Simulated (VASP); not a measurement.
Here is a VASP 6.6.1 calculation.

File POSCAR:

```
NiO2
1.0
    2.8038530439      0.0000000000      0.0000000000
   -1.4019265220      2.4282079645      0.0000000000
    0.0000000000      0.0000000000      4.7876926157
Ni O
1 2
Direct
    0.0000000000      0.0000000000      0.5000000000
    0.6666666667      0.3333333333      0.6981843551
    0.3333333333      0.6666666667      0.3018156449
```

The input INCAR.step1:

```
PREC     = Accurate       # precision mode
ENCUT    = 770            # plane-wave cutoff, eV
ISMEAR   = 0              # smearing method
SIGMA    = 0.02           # smearing width, eV
LREAL    = False          # projectors in reciprocal space
LASPH    = True           # aspherical terms in the spheres
NELM     = 120            # most SCF steps
GGA      = PE             # functional
ALGO     = Normal         # electronic algorithm
EDIFF    = 1E-5           # SCF threshold, eV
LWAVE    = True           # write WAVECAR
LCHARG   = False          # write CHGCAR
GGA_COMPAT= False        
IBRION   = 2              # ionic algorithm
ISIF     = 3              # what is computed and relaxed
EDIFFG   = -0.005         # ionic threshold
NELMIN   = 4            
NSW      = 100            # ionic steps
```

The input INCAR.step2:

```
PREC     = Accurate       # precision mode
ENCUT    = 770            # plane-wave cutoff, eV
EDIFF    = 1E-7           # SCF threshold, eV
ISMEAR   = 0              # smearing method
SIGMA    = 0.02           # smearing width, eV
LREAL    = False          # projectors in reciprocal space
LASPH    = True           # aspherical terms in the spheres
NELM     = 120            # most SCF steps
ALGO     = Normal         # electronic algorithm
ISIF     = 4              # what is computed and relaxed
LWAVE    = False          # write WAVECAR
LCHARG   = False          # write CHGCAR
METAGGA  = R2SCAN         # meta-GGA
LMIXTAU  = True         
IBRION   = 2              # ionic algorithm
NSW      = 50             # ionic steps
EDIFFG   = -0.01          # ionic threshold
ISTART   = 1            
GGA_COMPAT= False        
NELMIN   = 4
```

Contents of KPOINTS:

```
Automatic mesh
0
Gamma
  12 12 6
```

Potentials or basis: VASP PAW PBE potentials, release 64 (Ni_sv_GW, O).

The run is started by

```bash
$ cat potpaw_PBE.64/Ni_sv_GW/POTCAR potpaw_PBE.64/O/POTCAR > POTCAR
$ cp INCAR.step1 INCAR
$ mpirun -np 1 vasp_std > vasp.out
$ cp INCAR.step2 INCAR
$ mpirun -np 1 vasp_std > vasp.out
```

(1) Estimate the band gap on the k mesh.

Results:

(1) 1.52 eV (least direct gap 1.74 eV).

Caveat: the run has no spin polarisation.

Timing: the r2SCAN cell relaxation behind this (3 atoms in its input) needed 33 min on one MPI rank of Intel Xeon 6975P-C (Granite Rapids). The host was shared, so the time is rough.
